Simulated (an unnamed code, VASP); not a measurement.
**Two plane-wave programs on Mg3CO3**

```
O Mg C
1.0
     3.00859    0.00000    0.00000
    -1.50429    2.60552    0.00000
     0.00000    0.00000   23.07900
O Mg C
3 3 1
Direct
  0.33333 0.66667 0.17332
  0.00000 0.00000 0.27976
  0.66667 0.33333 0.38785
  0.66667 0.33333 0.22654
  0.33333 0.66667 0.32819
  0.00000 0.00000 0.43672
  0.66667 0.33333 0.57667
```

Alike in both runs: task single point; functional PBE; k mesh 9 × 9 × 1; occupations gaussian, width 0.05 eV; collinear spin.

|  | VASP | unnamed code |
| --- | --- | --- |
| version | VASP 6.6.1 | unnamed code |
| potentials or method | VASP PAW PBE potentials, release 64 (O, Mg, C) | scalar-relativistic, plane waves, PAW |
| plane-wave cutoff (eV) | 520 | 420 |
| valence electrons in the cell | 28 | 52 |

The unnamed code gave:

* gap on the k mesh at the Fermi level (eV): none
* rms of the force components (eV/Å): 0.801
* net moment per atom (μB): 0.23
* size of the moment on the site where the two differ most (μB): 0.77

Task: Which values does VASP return?

Result: gap on the k mesh at the Fermi level (eV): none; rms of the force components (eV/Å): 0.859; net moment per atom (μB): 0.11; size of the moment on the site where the two differ most (μB): 0.00.

The net moments are unlike, so the other rows may belong to different states. Site moments also hang on the region over which each program counts them. A gap of «none» marks a metal or a gap that the smearing closes. VASP's potentials hold 28 valence electrons a cell and the unnamed code's 52, so a difference there can come from the potentials and not from the codes. The unnamed code's warnings: stability check not made, vacuum below fermi.

How long it took:

|  | VASP | unnamed code |
| --- | --- | --- |
| wall time | not given | 16 s |
| run on | 1 core | 2 threads |
| processor | virtual AMD Turin | AMD EPYC 9R45 (Zen 5) |
| launch command | `mpirun -np 1 vasp_std > vasp.out` | `dft run input.yaml --threads 2 --pin off --max-ram 6144MiB --backend cpu --events-out ev --progress --plain --runs-dir out` |

Each time is that of a single run on a shared host, so it is rough. A time includes anything else that the run computed. The unnamed code was a development build.
